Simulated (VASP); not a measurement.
Here is a VASP 6.6.1 calculation.

Contents of POSCAR:

```
KCl
1.0
    3.7711682885      0.0000000000      0.0000000000
    0.0000000000      3.7711682885      0.0000000000
    0.0000000000      0.0000000000      3.7711682885
K Cl
1 1
Direct
    0.0000000000      0.0000000000      0.0000000000
    0.5000000000      0.5000000000      0.5000000000
```

Contents of INCAR.step1:

```
SYSTEM = KCl
ALGO = Normal
EDIFF = 1E-8
ENCUT = 500
ISMEAR = 0
LASPH = .TRUE.
LCHARG = .FALSE.
LMIXTAU = .TRUE.
LREAL = .FALSE.
LWAVE = .TRUE.
METAGGA = R2SCAN
NELM = 60
PREC = Accurate
SIGMA = 0.01
```

File INCAR.step2:

```
SYSTEM = KCl
ALGO = Exact
EDIFF = 1E-8
ENCUT = 500
ISMEAR = 0
ISTART = 1
LASPH = .TRUE.
LCHARG = .FALSE.
LMIXTAU = .TRUE.
LOPTICS = .TRUE.
LREAL = .FALSE.
LWAVE = .TRUE.
METAGGA = R2SCAN
NBANDS = 79
NELM = 1
PREC = Accurate
SIGMA = 0.01
```

The input INCAR.step3:

```
SYSTEM = KCl
ALGO = EVGW0
EDIFF = 1E-8
ENCUT = 500
ENCUTGW = 150.0
ISMEAR = 0
ISTART = 1
LASPH = .TRUE.
LCHARG = .FALSE.
LMIXTAU = .TRUE.
LREAL = .FALSE.
LWAVE = .FALSE.
METAGGA = R2SCAN
NBANDS = 79
NBANDSGW = 16
NELMGW = 1
NOMEGA = 96
OMEGAMAX = 20
PREC = Accurate
PRECFOCK = Fast
SIGMA = 0.01
```

File KPOINTS:

```
k-points
0
G
  4 4 4
  0 0 0
```

Potentials or basis: VASP PAW PBE potentials, release 64 (K_sv_GW, Cl_GW).

Run with:

```sh
$ cat potpaw_PBE.64/K_sv_GW/POTCAR potpaw_PBE.64/Cl_GW/POTCAR > POTCAR
$ cp INCAR.step1 INCAR
$ mpirun -np 1 vasp_std > vasp.out
$ cp INCAR.step2 INCAR
$ mpirun -np 1 vasp_std > vasp.out
$ cp INCAR.step3 INCAR
$ mpirun -np 1 vasp_std > vasp.out
```

Problem. Predict the quasiparticle gap.

Solution. 7.89 eV.

Problem. Estimate the least direct quasiparticle gap.

Solution. 8.15 eV.

Problem. Predict the band gap of the starting levels on the mesh.

Solution. 5.81 eV.

Problem. Estimate the least direct gap of the starting levels on the mesh.

Solution. 6.03 eV.

Caveat: the k points lie up to 0.42 Å⁻¹ apart; bands, screening cutoff and mesh are small and nothing is extrapolated, so the quasiparticle values aren't converged; the structure was generated, so it needn't be the stable form of KCl.

Timing: the VASP run behind this (2 atoms in its input) took 2.1 min on one MPI rank of Intel Xeon 6975P-C (Granite Rapids). The host was shared, so the time is rough.
